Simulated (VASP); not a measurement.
# Dy3TaF2: single point with PBE

Crystal: Dy3TaF2.

```
CELL_PARAMETERS angstrom
6.77568 0.00000 0.00000
-3.38784 5.86791 0.00000
0.00000 0.00000 2.91582
ATOMIC_POSITIONS crystal
Dy 0.00000 0.50000 0.00000
Dy 0.50000 0.00000 0.00000
Dy 0.50000 0.50000 0.00000
Ta 0.00000 0.00000 0.50000
F 0.33333 0.66667 0.50000
F 0.66667 0.33333 0.50000
```

The cell was generated, and may not be a known phase.

```json
{
  "Program": "VASP 6.6.1",
  "Task": "single point",
  "Functional": "PBE",
  "Potentials or basis": "VASP PAW PBE potentials, release 64 (Dy, Ta_pv, F)",
  "Cutoff": "800 eV",
  "k mesh": "6 × 6 × 12",
  "Occupations": "gaussian, width 0.1 eV",
  "Spin": "no spin polarisation"
}
```

```yaml
Pressure: -0.5 GPa
Band_gap_on_the_k_mesh: zero (an odd number of electrons rules out a gap without spin polarisation)
```

Stress tensor (GPa, compression positive):
```
-0.06  0.00  0.00
 0.00 -0.06  0.00
 0.00  0.00 -1.23
```

Levels at points of the mesh, in eV from the Fermi level:
| k point | band 40 | band 41 | band 42 | band 43 | band 44 | band 45 | band 46 | band 47 |
| --- | --- | --- | --- | --- | --- | --- | --- | --- |
| (0.00, 0.00, 0.00) | -0.04 | -0.04 | -0.02 | -0.02 | 0.01 | 0.03 | 0.03 | 0.16 |
| (0.50, 0.00, 0.00) | -0.04 | -0.03 | -0.03 | -0.01 | 0.00 | 0.01 | 0.03 | 0.09 |
| (0.00, 0.00, 0.50) | -0.05 | 0.00 | 0.02 | 0.05 | 0.05 | 0.14 | 0.14 | 0.14 |
| (0.50, 0.00, 0.50) | -0.01 | 0.01 | 0.01 | 0.05 | 0.07 | 0.09 | 0.13 | 0.14 |

Wall time 22 min on 4 MPI ranks on Intel(R) Xeon(R) Platinum 8375C CPU @ 2.90GHz (Ice Lake), with other jobs on the host, peak memory 1.2 GiB a rank.

Caveat: spin-orbit coupling is left out, which moves the levels of the heavy elements; the run has no spin polarisation; semilocal functionals describe open f shells poorly, which spoils levels, moments and volumes. With open d or f shells a metallic result of PBE can be an artefact of self-interaction; +U or a hybrid may open a gap.
